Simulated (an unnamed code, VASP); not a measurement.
# Two plane-wave programs on TaN

```xyz
2
Lattice="2.9380 0.0000 0.0000 -1.4690 2.5444 0.0000 0.0000 0.0000 2.8830" Properties=species:S:1:pos:R:3 pbc="T T T"
Ta   -0.0267    1.6744    1.3168
N    -0.0267   -0.0219   -0.1247
```

Alike in both runs: functional LDA; k mesh 9 × 9 × 8; occupations fermi-dirac, width 0.02 eV; no spin polarisation.

The unnamed code relaxed the structure, and its values are those at the end. VASP's run is a single point on that final structure, the one shown.

|  | VASP | unnamed code |
| --- | --- | --- |
| version | VASP 6.6.1 | unnamed code |
| potentials or method | VASP PAW LDA potentials, release 64 (Ta_sv_GW, N_h) | PAW with the unnamed code's default frozen-core files, scalar-relativistic |
| plane-wave cutoff (eV) | 1330 | 420 |
| valence electrons in the cell | 18 | 18 |

|  | VASP | unnamed code | unnamed code less VASP |
| --- | --- | --- | --- |
| pressure (GPa) | -10.5 | -11.6 | -1.08 |

LDA's correlation is that of Perdew and Zunger in VASP and of Perdew and Wang (1992) in the unnamed code. The unnamed code's warnings: stress scf threshold loose.

Neither program's run includes spin-orbit coupling.

Cost of the runs:

- unnamed code: 27 s of wall time on 1 thread of an Arm Neoverse V2, started by `dft run input.yaml --threads 1 --pin off --max-ram 2048MiB --backend cpu --events-out ev --progress --plain --runs-dir out`.

Each run was timed once on a shared host, so it is rough. The unnamed code's time covers its whole relaxation, of 5 steps. The unnamed code was a development build. These times show the scale of the cost.
